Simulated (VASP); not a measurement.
# Cr (Im-3m) in VASP: further runs

The runs below take Cr through single point, with PBE.

Program: VASP 6.6.1. These are calculated values, not measurements. Logs are shortened: lines on timing, memory, paths and dates and some standing lists are left out, and cuts for length are marked.

## (1) The cell of the first run

Symmetry: Im-3m, No. 229, cubic system. The conventional cell has a = 2.849 Å, b = 2.849 Å, c = 2.849 Å, α = 90.00°, β = 90.00°, γ = 90.00°. Cr (site symmetry m-3m) has 14 Cr at 2.47 to 2.85 Å within 3.3 Å.

## (2) Single point, PBE

INCAR reads:

```
SYSTEM = Cr
ALGO     = Normal         ! electronic algorithm
EDIFF    = 1E-6           ! SCF threshold, eV
ENCUT    = 500            ! plane-wave cutoff, eV
GGA      = PE             ! functional
GGA_COMPAT= .FALSE.      
ISIF     = 2              ! what is computed and relaxed
ISMEAR   = -1             ! smearing method
LASPH    = .TRUE.         ! aspherical terms in the spheres
LCHARG   = .FALSE.        ! write CHGCAR
LREAL    = .FALSE.        ! projectors in reciprocal space
LWAVE    = .FALSE.        ! write WAVECAR
NBANDS   = 12             ! bands
NELM     = 120            ! most SCF steps
PREC     = Accurate       ! precision mode
SIGMA    = 0.1            ! smearing width, eV
```

KPOINTS reads:

```
k-points
0
G
  7 7 7
  0 0 0
```

POSCAR reads:

```
Cr
1.0
   -1.4243177237      1.4243177237      1.4243177237
    1.4243177237     -1.4243177237      1.4243177237
    1.4243177237      1.4243177237     -1.4243177237
Cr
1
Direct
    0.0000000000      0.0000000000      0.0000000000
```

Potentials or basis: VASP PAW PBE potentials, release 64 (Cr_pv).

Launch:

```
$ cat potpaw_PBE.64/Cr_pv/POTCAR > POTCAR
$ mpirun -np 1 vasp_std > vasp.out
```

OUTCAR:

```text
SYSTEM = Cr
   EDIFF = 1E-6
   ENCUT = 500
   GGA = PE
   ISIF = 2
   ISMEAR = -1
   LASPH = .TRUE.
   LREAL = .FALSE.
   NELM = 120
   PREC = Accurate

 ion  position               nearest neighbor table
   1  0.000  0.000  0.000-

  LATTYP: Found a body centered cubic cell.
 ALAT       =     2.8486354474

  Lattice vectors:

 A1 = (  -1.4243177237,   1.4243177237,   1.4243177237)
 A2 = (   1.4243177237,  -1.4243177237,   1.4243177237)
 A3 = (   1.4243177237,   1.4243177237,  -1.4243177237)

Analysis of symmetry for initial positions (statically):
=====================================================================
 Subroutine PRICEL returns:
 Original cell was already a primitive cell.

 Routine SETGRP: Setting up the symmetry group for a
 body centered cubic supercell.

 Subroutine GETGRP returns: Found 48 space group operations
 (whereof 48 operations were pure point group operations)
 out of a pool of 48 trial point group operations.

The static configuration has the point symmetry O_h .

Analysis of symmetry for dynamics (positions and initial velocities):
=====================================================================
 Subroutine PRICEL returns:
 Original cell was already a primitive cell.

 Routine SETGRP: Setting up the symmetry group for a
 body centered cubic supercell.

 Subroutine GETGRP returns: Found 48 space group operations
 (whereof 48 operations were pure point group operations)
 out of a pool of 48 trial point group operations.

The dynamic configuration has the point symmetry O_h .

 Subroutine INISYM returns: Found 48 space group operations
 (whereof 48 operations are pure point group operations),
 and found     1 'primitive' translations

----------------------------------------------------------------------------------------

                                     Primitive cell

  volume of cell :      11.5579

  direct lattice vectors                    reciprocal lattice vectors
    -1.424317724  1.424317724  1.424317724     0.000000000  0.351045270  0.351045270
     1.424317724 -1.424317724  1.424317724     0.351045270  0.000000000  0.351045270
     1.424317724  1.424317724 -1.424317724     0.351045270  0.351045270  0.000000000

  length of vectors
     2.466990664  2.466990664  2.466990664     0.496452982  0.496452982  0.496452982

  position of ions in fractional coordinates (direct lattice)
     0.000000000  0.000000000  0.000000000

  ion indices of the primitive-cell ions
   primitive index   ion index
                 1           1

----------------------------------------------------------------------------------------

 KPOINTS: k-points

Automatic generation of k-mesh.
 Grid dimensions read from file:
 generate k-points for:    7    7    7

 Generating k-lattice:

  Cartesian coordinates                     Fractional coordinates (reciprocal lattice)
     0.000000000  0.050149324  0.050149324     0.142857143  0.000000000  0.000000000
     0.050149324  0.000000000  0.050149324     0.000000000  0.142857143  0.000000000
     0.050149324  0.050149324  0.000000000     0.000000000  0.000000000  0.142857143

  Length of vectors
     0.070921855  0.070921855  0.070921855

  Shift w.r.t. Gamma in fractional coordinates (k-lattice)
     0.000000000  0.000000000  0.000000000

 Subroutine IBZKPT returns following result:
 ===========================================

 Found     20 irreducible k-points:

 Following reciprocal coordinates:
            Coordinates               Weight
  0.000000  0.000000  0.000000      1.000000
  0.142857  0.000000  0.000000     12.000000
  0.285714  0.000000  0.000000     12.000000
  0.428571  0.000000  0.000000     12.000000
  0.142857  0.142857  0.000000     24.000000
  0.285714  0.142857  0.000000     48.000000
[... 12 lines left out ...]
 -0.428571 -0.428571  0.285714      8.000000
 -0.428571  0.428571  0.428571      6.000000
   k-points           NKPTS =     20   k-points in BZ     NKDIM =     20   number of bands    NBANDS=     12
   number of dos      NEDOS =    301   number of ions     NIONS =      1
   total plane-waves  NPLWV =   5832
   dimension x,y,z NGX =    18 NGY =   18 NGZ =   18
   dimension x,y,z NGXF=    36 NGYF=   36 NGZF=   36
   ions per type =               1
   NGX,Y,Z   is equivalent  to a cutoff of  12.13, 12.13, 12.13 a.u.
   NGXF,Y,Z  is equivalent  to a cutoff of  24.26, 24.26, 24.26 a.u.
 SYSTEM =  Cr
   PREC   = accura    normal or accurate (medium, high low for compatibility)
   ISTART =      0    job   : 0-new  1-cont  2-samecut
   ICHARG =      2    charge: 1-file 2-atom 10-const
   ISPIN  =      1    spin polarized calculation?
   LNONCOLLINEAR =      F non collinear calculations
   LSORBIT =      F    spin-orbit coupling
   LASPH  =      T    aspherical Exc in radial PAW
   ENCUT  =  500.0 eV  36.75 Ry    6.06 a.u.   4.50  4.50  4.50*2*pi/ulx,y,z
   NELM   =    120;   NELMIN=  2; NELMDL= -5     # of ELM steps
   EDIFF  = 0.1E-05   stopping-criterion for ELM
   LREAL  =      F    real-space projection
   EDIFFG = 0.1E-04   stopping-criterion for IOM
   NSW    =      0    number of steps for IOM
   IBRION =     -1    ionic relax: 0-MD 1-quasi-New 2-CG
   NFREE  =      0    steps in history (QN), initial steepest desc. (CG)
   ISIF   =      2    stress and relaxation
   ISYM   =      2    0-nonsym 1-usesym 2-fastsym
   POTIM  = 0.5000    time-step for ionic-motion
   TEBEG  =    0.0;   TEEND  =   0.0 temperature during run
   PSTRESS=    0.0 pullay stress
   NELECT =      12.0000    total number of electrons
   NUPDOWN=      -1.0000    fix difference up-down
   EMIN   =  10.00;   EMAX   =-10.00  energy-range for DOS
   EFERMI =   0.00;   METHOD = LEGACY
   ISMEAR =    -1;   SIGMA  =   0.10  broadening in eV -4-tet -1-fermi 0-gaus
   EFERMI_NEDOS =   21; number of points for ismear=-14 and -15
   IALGO  =     38    algorithm
   IMIX   =      4    mixing-type and parameters
     AMIX     =   0.40;   BMIX     =  1.00
     AMIX_MAG =   1.60;   BMIX_MAG =  1.00
  volume/ion in A,a.u.               =      11.56        78.00
  Fermi-wavevector in a.u.,A,eV,Ry     =   1.657709  3.132616 37.388811  2.748000
  Thomas-Fermi vector in A             =   2.745415
   LORBIT       =      0    0 simple, 1 ext, 2 COOP (PROOUT), +10 PAW based schemes
   GGA     = PE    functional components
   LHFCALC =     F    Hartree Fock is set to
   AEXX    =    0.0000 exact exchange contribution
   IVDW    =     0    specifies the selected vdW correction
   LEPSILON=     F    determine dielectric tensor
   LRPA    =     F    only Hartree local field effects (RPA)
 non-spin polarized calculation
  energy-cutoff  :      500.00
  volume of cell :       11.56
 maximum number of plane-waves:       321
 NGX is ok and might be reduce to    18
   NGX =  9   NGY =  9   NGZ =  9

 number of electron      11.9999993 magnetization

 Free energy of the ion-electron system (eV)
  ---------------------------------------------------
  ext. energy  EPLUGINS =         0.00000000
  ---------------------------------------------------
  free energy    TOTEN  =        -9.51286105 eV

  energy without entropy =       -9.47925336  energy(sigma->0) =       -9.49605721

 E-fermi :  11.0308     XC(G=0): -13.6651

 val. band max:       10.9748334889   @ k =  -0.1429   0.1429   0.1429
 cond. band min:      11.0494740918   @ k =  -0.2857   0.2857   0.1429
 fundamental gap:      0.0746406029
 Fermi energy:        11.0307884085

 k-point     1 :       0.0000    0.0000    0.0000
  band No.  band energies     occupation
      1     -31.7178      2.00000
      2     -31.7178      2.00000
      3     -31.7178      2.00000
      4       3.1101      2.00000
      5      10.0865      1.99984
      6      10.0865      1.99984
      7      10.0865      1.99984
      8      12.1416      0.00003
      9      12.1416      0.00003
     10      18.1391      0.00000
     11      33.2585      0.00000
     12      33.2585      0.00000

 k-point     2 :       0.1429    0.0000    0.0000
  band No.  band energies     occupation
      1     -31.8968      2.00000
      2     -31.7728      2.00000
      3     -31.7188      2.00000
      4       3.9723      2.00000
      5       9.7639      1.99999
      6       9.9879      1.99994
      7      10.6760      1.94402
      8      11.8617      0.00049
      9      12.1707      0.00002
     10      18.1390      0.00000
     11      31.2722      0.00000
     12      32.7248      0.00000

 k-point     3 :       0.2857    0.0000    0.0000
  band No.  band energies     occupation
      1     -32.2877      2.00000
      2     -31.8952      2.00000
      3     -31.7214      2.00000
      4       5.8775      2.00000
      5       9.0954      2.00000
      6       9.8086      1.99999
      7      11.8726      0.00044
      8      12.1641      0.00002
      9      12.2927      0.00001
     10      18.1382      0.00000
     11      26.4744      0.00000
     12      30.2988      0.00000
[... 226 lines left out ...]
 k-point    19 :      -0.4286   -0.4286    0.2857
  band No.  band energies     occupation
      1     -32.3657      2.00000
      2     -32.3657      2.00000
      3     -32.1368      2.00000
      4       7.3578      2.00000
      5       7.3578      2.00000
      6      11.1468      0.47719
      7      13.0013      0.00000
      8      13.0013      0.00000
      9      18.1342      0.00000
     10      20.8112      0.00000
     11      20.8112      0.00000
     12      22.1135      0.00000

 k-point    20 :      -0.4286    0.4286    0.4286
  band No.  band energies     occupation
      1     -32.3474      2.00000
      2     -32.3136      2.00000
      3     -32.3136      2.00000
      4       6.9067      2.00000
      5       6.9188      2.00000
      6      12.9094      0.00000
      7      12.9094      0.00000
      8      13.2610      0.00000
      9      18.1339      0.00000
     10      19.7269      0.00000
     11      22.5558      0.00000
     12      22.5558      0.00000

------------------------ aborting loop because EDIFF is reached ----------------------------------------

  FORCE on cell =-STRESS in cart. coord.  units (eV):
  Direction    XX          YY          ZZ          XY          YZ          ZX
  --------------------------------------------------------------------------------------
  -------------------------------------------------------------------------------------
  Total       -0.0514426     -0.0514426     -0.0514426     -0.0000000      0.0000000     -0.0000000
  in kB       -7.1310427     -7.1310427     -7.1310427     -0.0000000      0.0000000     -0.0000000
  external PRESSURE =      -7.1310427 kB  Pullay stress =       0.0000000 kB

 VOLUME and BASIS-vectors are now :
 -----------------------------------------------------------------------------
  energy-cutoff  :      500.00
  volume of cell :       11.56
      direct lattice vectors                 reciprocal lattice vectors
    -1.424317724  1.424317724  1.424317724     0.000000000  0.351045270  0.351045270
     1.424317724 -1.424317724  1.424317724     0.351045270  0.000000000  0.351045270
     1.424317724  1.424317724 -1.424317724     0.351045270  0.351045270  0.000000000

 POSITION                                       TOTAL-FORCE (eV/Angst)
 -----------------------------------------------------------------------------------
      0.00000      0.00000      0.00000         0.000000      0.000000     -0.000000
 -----------------------------------------------------------------------------------
    total drift:                                0.000000      0.000000      0.000000

  FREE ENERGIE OF THE ION-ELECTRON SYSTEM (eV)
  ---------------------------------------------------
  free  energy   TOTEN  =        -9.5128610491 eV

  energy  without entropy=       -9.4792533616  energy(sigma->0) =       -9.49605721
```

Run time: 2.7 s. Hardware: 1 thread of Intel Xeon 6975P-C (Granite Rapids), shared host; peak memory 0.11 GiB.

What came out:

```
Free energy            : -9.5129 eV
Pressure               : -0.7 GPa
Band gap on the k mesh : zero (band 6 reaches 12.91 eV, above the bottom of band 7 at 10.09 eV)
```

Levels at points of the mesh, in eV from the Fermi level:
| k point | band 3 | band 4 | band 5 | band 6 | band 7 | band 8 | band 9 | band 10 |
| --- | --- | --- | --- | --- | --- | --- | --- | --- |
| (0.00, 0.00, 0.00) | -42.75 | -7.92 | -0.94 | -0.94 | -0.94 | 1.11 | 1.11 | 7.11 |

Caveat: the k points lie up to 0.45 Å⁻¹ apart; the run has no spin polarisation.

## (3) Single point, PBE

INCAR reads:

```
PREC = Accurate
ENCUT = 500
EDIFF = 1E-6
ISMEAR = -1
SIGMA = 0.1
LREAL = F
LASPH = T
NELM = 120
ALGO = Normal
ISIF = 2
LWAVE = F
LCHARG = F
GGA = PE
NBANDS = 12
GGA_COMPAT = F
```

KPOINTS reads:

```
Automatic mesh
0
Gamma
  9 9 9
```

POSCAR is that of step 2.

Potentials or basis: VASP PAW PBE potentials, release 64 (Cr_pv).

Launch:

```
$ cat potpaw_PBE.64/Cr_pv/POTCAR > POTCAR
$ mpirun -np 1 vasp_std > vasp.out
```

Wall time 2.8 s (1 thread of Intel Xeon 6975P-C (Granite Rapids), shared host); peak memory 0.11 GiB.

Results (log left out):

* Free energy: -9.5378 eV
* Pressure: -1.3 GPa
* Band gap on the k mesh: zero (band 6 reaches 13.06 eV, above the bottom of band 7 at 10.05 eV)

Levels at points of the mesh, in eV from the Fermi level:
```
           k point  band 2  band 3  band 4  band 5  band 6  band 7  band 8  band 9  band 10  band 11
(0.00, 0.00, 0.00)  -42.73  -42.73   -7.85   -0.91   -0.91   -0.91    1.14    1.14     7.10    22.30
```

Caveat: the run has no spin polarisation. Spin polarisation is off, so any magnetic state and its effect on volume and gap are missing.
